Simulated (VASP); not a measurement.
# NaMnBi (P4/nmm) in VASP: single point with PBE

Aim: the single point of NaMnBi with PBE.

Everything below comes from runs of VASP 6.6.1. Logs are shortened: lines on timing, memory, paths and dates and some standing lists are left out, and cuts for length are marked.

**1. The cell of the first run**

It takes space group P4/nmm (No. 129, tetragonal). Conventional cell: a = 4.141 Å, b = 4.141 Å, c = 7.822 Å, α = 90.00°, β = 90.00°, γ = 90.00°. Within 4.2 Å of Na (site symmetry 4mm) lie 5 Bi at 3.10 to 3.43 Å and 4 Mn at 3.41 Å and 8 Na at 3.78 to 4.14 Å. Mn (site symmetry -4m2) has 4 Bi at 2.67 Å and 4 Mn at 2.93 Å and 4 Na at 3.41 Å within 3.5 Å. Bi (site symmetry 4mm) has 4 Mn at 2.67 Å and 5 Na at 3.10 to 3.43 Å within 3.5 Å.

**2. Single point, PBE**

INCAR

```
ALGO = Fast
EDIFF = 1E-7
ENCUT = 520
GGA = PE
ISIF = 2
ISMEAR = 0
LASPH = True
LCHARG = False
LREAL = False
LWAVE = False
NBANDS = 44
NELM = 80
PREC = Accurate
SIGMA = 0.1
```

KPOINTS

```
k-points
0
Gamma
  8 8 6
```

POSCAR

```
NaMnBi
1.0
    4.1406683990      0.0000000000      0.0000000000
    0.0000000000      4.1406683990      0.0000000000
    0.0000000000      0.0000000000      7.8220675068
Na Mn Bi
2 2 2
Direct
    0.0000000000      0.5000000000      0.6532105942
    0.5000000000      0.0000000000      0.3467894058
    0.5000000000      0.5000000000      0.0000000000
    0.0000000000      0.0000000000      0.0000000000
    0.0000000000      0.5000000000      0.2149516507
    0.5000000000      0.0000000000      0.7850483493
```

Potentials or basis: VASP PAW PBE potentials, release 64 (Na_pv, Mn_pv, Bi_d).

The run is started by

```sh
$ cat potpaw_PBE.64/Na_pv/POTCAR potpaw_PBE.64/Mn_pv/POTCAR potpaw_PBE.64/Bi_d/POTCAR > POTCAR
$ mpirun -np 1 vasp_std > vasp.out
```

OUTCAR:

```text
EDIFF = 1E-7
   ENCUT = 520
   GGA = PE
   ISIF = 2
   ISMEAR = 0
   LASPH = True
   LREAL = False
   NELM = 80
   PREC = Accurate

 ion  position               nearest neighbor table
   1  0.000  0.500  0.653-   6 3.10   6 3.10   6 3.10   6 3.10
   2  0.500  0.000  0.347-   5 3.10   5 3.10   5 3.10   5 3.10
   3  0.500  0.500  0.000-   5 2.67   6 2.67   6 2.67   5 2.67   4 2.93   4 2.93   4 2.93   4 2.93

   4  0.000  0.000  0.000-   5 2.67   6 2.67   5 2.67   6 2.67   3 2.93   3 2.93   3 2.93   3 2.93

   5  0.000  0.500  0.215-   3 2.67   4 2.67   4 2.67   3 2.67   2 3.10   2 3.10   2 3.10   2 3.10

   6  0.500  0.000  0.785-   3 2.67   4 2.67   3 2.67   4 2.67   1 3.10   1 3.10   1 3.10   1 3.10

  LATTYP: Found a simple tetragonal cell.
 ALAT       =     4.1406683990
 C/A-ratio  =     1.8890832960

  Lattice vectors:

 A1 = (   4.1406683990,   0.0000000000,   0.0000000000)
 A2 = (   0.0000000000,   4.1406683990,   0.0000000000)
 A3 = (   0.0000000000,   0.0000000000,   7.8220675068)

Analysis of symmetry for initial positions (statically):
=====================================================================
 Subroutine PRICEL returns:
 Original cell was already a primitive cell.

 Routine SETGRP: Setting up the symmetry group for a
 simple tetragonal supercell.

 Subroutine GETGRP returns: Found 16 space group operations
 (whereof  8 operations were pure point group operations)
 out of a pool of 16 trial point group operations.

The static configuration has the point symmetry D_2d.
 The point group associated with its full space group is D_4h.

Analysis of symmetry for dynamics (positions and initial velocities):
=====================================================================
 Subroutine PRICEL returns:
 Original cell was already a primitive cell.

 Routine SETGRP: Setting up the symmetry group for a
 simple tetragonal supercell.

 Subroutine GETGRP returns: Found 16 space group operations
 (whereof  8 operations were pure point group operations)
 out of a pool of 16 trial point group operations.

The dynamic configuration has the point symmetry D_2d.
 The point group associated with its full space group is D_4h.

 Subroutine INISYM returns: Found 16 space group operations
 (whereof  8 operations are pure point group operations),
 and found     1 'primitive' translations

----------------------------------------------------------------------------------------

                                     Primitive cell

  volume of cell :     134.1104

  direct lattice vectors                    reciprocal lattice vectors
     4.140668399  0.000000000  0.000000000     0.241506903  0.000000000  0.000000000
     0.000000000  4.140668399  0.000000000     0.000000000  0.241506903  0.000000000
     0.000000000  0.000000000  7.822067507     0.000000000  0.000000000  0.127843438

  length of vectors
     4.140668399  4.140668399  7.822067507     0.241506903  0.241506903  0.127843438

  position of ions in fractional coordinates (direct lattice)
     0.000000000  0.500000000  0.653210594
     0.500000000  0.000000000  0.346789406
     0.500000000  0.500000000  0.000000000
     0.000000000  0.000000000  0.000000000
     0.000000000  0.500000000  0.214951651
     0.500000000  0.000000000  0.785048349

  ion indices of the primitive-cell ions
   primitive index   ion index
                 1           1
                 2           2
                 3           3
                 4           4
                 5           5
                 6           6

----------------------------------------------------------------------------------------

 KPOINTS: k-points

Automatic generation of k-mesh.
 Grid dimensions read from file:
 generate k-points for:    8    8    6

 Generating k-lattice:

  Cartesian coordinates                     Fractional coordinates (reciprocal lattice)
     0.030188363  0.000000000  0.000000000     0.125000000  0.000000000  0.000000000
     0.000000000  0.030188363  0.000000000     0.000000000  0.125000000  0.000000000
     0.000000000  0.000000000  0.021307240     0.000000000  0.000000000  0.166666667

  Length of vectors
     0.030188363  0.030188363  0.021307240

  Shift w.r.t. Gamma in fractional coordinates (k-lattice)
     0.000000000  0.000000000  0.000000000

 Subroutine IBZKPT returns following result:
 ===========================================

 Found     60 irreducible k-points:

 Following reciprocal coordinates:
            Coordinates               Weight
  0.000000  0.000000  0.000000      1.000000
  0.125000  0.000000  0.000000      4.000000
  0.250000  0.000000  0.000000      4.000000
  0.375000  0.000000  0.000000      4.000000
  0.500000  0.000000  0.000000      2.000000
  0.125000  0.125000  0.000000      4.000000
[... 16 lines left out ...]
  0.375000  0.125000  0.166667     16.000000
  0.500000  0.125000  0.166667      8.000000
 [... further k-points ...]
   k-points           NKPTS =     60   k-points in BZ     NKDIM =     60   number of bands    NBANDS=     44
   number of dos      NEDOS =    301   number of ions     NIONS =      6
   total plane-waves  NPLWV =  61440
   dimension x,y,z NGX =    32 NGY =   32 NGZ =   60
   dimension x,y,z NGXF=    64 NGYF=   64 NGZF=  120
   ions per type =               2   2   2
   NGX,Y,Z   is equivalent  to a cutoff of  12.85, 12.85, 12.75 a.u.
   NGXF,Y,Z  is equivalent  to a cutoff of  25.70, 25.70, 25.50 a.u.
 SYSTEM =  unknown system
   PREC   = accura    normal or accurate (medium, high low for compatibility)
   ISTART =      0    job   : 0-new  1-cont  2-samecut
   ICHARG =      2    charge: 1-file 2-atom 10-const
   ISPIN  =      1    spin polarized calculation?
   LNONCOLLINEAR =      F non collinear calculations
   LSORBIT =      F    spin-orbit coupling
   LASPH  =      T    aspherical Exc in radial PAW
   ENCUT  =  520.0 eV  38.22 Ry    6.18 a.u.   7.70  7.70 14.54*2*pi/ulx,y,z
   NELM   =     80;   NELMIN=  2; NELMDL= -5     # of ELM steps
   EDIFF  = 0.1E-06   stopping-criterion for ELM
   LREAL  =      F    real-space projection
   EDIFFG = 0.1E-05   stopping-criterion for IOM
   NSW    =      0    number of steps for IOM
   IBRION =     -1    ionic relax: 0-MD 1-quasi-New 2-CG
   NFREE  =      0    steps in history (QN), initial steepest desc. (CG)
   ISIF   =      2    stress and relaxation
   ISYM   =      2    0-nonsym 1-usesym 2-fastsym
   POTIM  = 0.5000    time-step for ionic-motion
   TEBEG  =    0.0;   TEEND  =   0.0 temperature during run
   PSTRESS=    0.0 pullay stress
   NELECT =      70.0000    total number of electrons
   NUPDOWN=      -1.0000    fix difference up-down
   EMIN   =  10.00;   EMAX   =-10.00  energy-range for DOS
   EFERMI =   0.00;   METHOD = LEGACY
   ISMEAR =     0;   SIGMA  =   0.10  broadening in eV -4-tet -1-fermi 0-gaus
   EFERMI_NEDOS =   21; number of points for ismear=-14 and -15
   IALGO  =     68    algorithm
   IMIX   =      4    mixing-type and parameters
     AMIX     =   0.40;   BMIX     =  1.00
     AMIX_MAG =   1.60;   BMIX_MAG =  1.00
  volume/ion in A,a.u.               =      22.35       150.84
  Fermi-wavevector in a.u.,A,eV,Ry     =   1.318115  2.490876 23.639137  1.737428
  Thomas-Fermi vector in A             =   2.448108
   LORBIT       =      0    0 simple, 1 ext, 2 COOP (PROOUT), +10 PAW based schemes
   GGA     = PE    functional components
   LHFCALC =     F    Hartree Fock is set to
   AEXX    =    0.0000 exact exchange contribution
   IVDW    =     0    specifies the selected vdW correction
   LEPSILON=     F    determine dielectric tensor
   LRPA    =     F    only Hartree local field effects (RPA)
 non-spin polarized calculation
 RMM-DIIS sequential band-by-band and
 Gauss-broadening in eV      SIGMA  =   0.10
  energy-cutoff  :      520.00
  volume of cell :      134.11
 maximum number of plane-waves:      3637
 NGX is ok and might be reduce to    32
   NGX = 15   NGY = 15   NGZ = 29

 number of electron      69.9999933 magnetization

 Free energy of the ion-electron system (eV)
  ---------------------------------------------------
  ext. energy  EPLUGINS =         0.00000000
  ---------------------------------------------------
  free energy    TOTEN  =       -26.53751942 eV

  energy without entropy =      -26.48876239  energy(sigma->0) =      -26.51314090

 E-fermi :   5.7476     XC(G=0):  -9.8149

 val. band max:        5.7460438404   @ k =   0.1250   0.0000   0.0000
 cond. band min:       5.7814664190   @ k =   0.2500   0.1250   0.5000
 fundamental gap:      0.0354225786
 Fermi energy:         5.7476191584

 k-point     1 :       0.0000    0.0000    0.0000
  band No.  band energies     occupation
      1     -41.9047      2.00000
      2     -41.9047      2.00000
      3     -41.8366      2.00000
      4     -41.8366      2.00000
      5     -41.7839      2.00000
      6     -41.7689      2.00000
[... 36 lines left out ...]
     43       9.9503      0.00000
     44      10.4977      0.00000

 k-point     2 :       0.1250    0.0000    0.0000
  band No.  band energies     occupation
      1     -41.9023      2.00000
      2     -41.9021      2.00000
      3     -41.8394      2.00000
      4     -41.8392      2.00000
      5     -41.7833      2.00000
      6     -41.7694      2.00000
[... 36 lines left out ...]
     43      10.0124      0.00000
     44      11.1074      0.00000

 k-point     3 :       0.2500    0.0000    0.0000
  band No.  band energies     occupation
      1     -41.8953      2.00000
      2     -41.8948      2.00000
      3     -41.8471      2.00000
      4     -41.8466      2.00000
      5     -41.7816      2.00000
      6     -41.7710      2.00000
[... 976 lines left out ...]
     43      10.8378      0.00000
     44      11.2899      0.00000

 k-point    24 :       0.5000    0.1250    0.1667
  band No.  band energies     occupation
      1     -41.8870      2.00000
      2     -41.8870      2.00000
      3     -41.8554      2.00000
      4     -41.8554      2.00000
      5     -41.7762      2.00000
      6     -41.7762      2.00000
[... 36 lines left out ...]
     43      11.2918      0.00000
     44      11.3861      0.00000

 [... further k-points ...]

------------------------ aborting loop because EDIFF is reached ----------------------------------------

  FORCE on cell =-STRESS in cart. coord.  units (eV):
  Direction    XX          YY          ZZ          XY          YZ          ZX
  --------------------------------------------------------------------------------------
  -------------------------------------------------------------------------------------
  Total        0.0399707      0.0399707      0.0073282      0.0000000      0.0000000      0.0000000
  in kB        0.4775177      0.4775177      0.0875476      0.0000000      0.0000000      0.0000000
  external PRESSURE =       0.3475276 kB  Pullay stress =       0.0000000 kB

 VOLUME and BASIS-vectors are now :
 -----------------------------------------------------------------------------
  energy-cutoff  :      520.00
  volume of cell :      134.11
      direct lattice vectors                 reciprocal lattice vectors
     4.140668399  0.000000000  0.000000000     0.241506903  0.000000000  0.000000000
     0.000000000  4.140668399  0.000000000     0.000000000  0.241506903  0.000000000
     0.000000000  0.000000000  7.822067507     0.000000000  0.000000000  0.127843438

 POSITION                                       TOTAL-FORCE (eV/Angst)
 -----------------------------------------------------------------------------------
      0.00000      2.07033      5.10946         0.000000     -0.000000     -0.003949
      2.07033      0.00000      2.71261         0.000000      0.000000      0.003949
      2.07033      2.07033      0.00000        -0.000000     -0.000000      0.000000
      0.00000      0.00000      0.00000         0.000000      0.000000      0.000000
      0.00000      2.07033      1.68137        -0.000000      0.000000      0.004281
      2.07033      0.00000      6.14070         0.000000      0.000000     -0.004281
 -----------------------------------------------------------------------------------
    total drift:                                0.000000     -0.000000      0.000000

  FREE ENERGIE OF THE ION-ELECTRON SYSTEM (eV)
  ---------------------------------------------------
  free  energy   TOTEN  =       -26.5375194186 eV

  energy  without entropy=      -26.4887623853  energy(sigma->0) =      -26.51314090
```

It took 2.6 min on 1 thread of Intel Xeon 6975P-C (Granite Rapids), shared host; peak memory 0.43 GiB.

Results:

```yaml
Free_energy: -26.5375 eV
Pressure: 0.0 GPa
Largest_force: 0.004 eV/Å
Band_gap_on_the_k_mesh: zero (bands 35 and 36 overlap by 0.70 eV)
```

Forces in eV/Å, atoms in the order of the input:
```
Na   0.000  0.000 -0.004
Na   0.000  0.000  0.004
Mn   0.000  0.000  0.000
Mn   0.000  0.000  0.000
Bi   0.000  0.000  0.004
Bi   0.000  0.000 -0.004
```

Caveat: spin-orbit coupling is left out, which moves the levels of the heavy elements; the run has no spin polarisation.
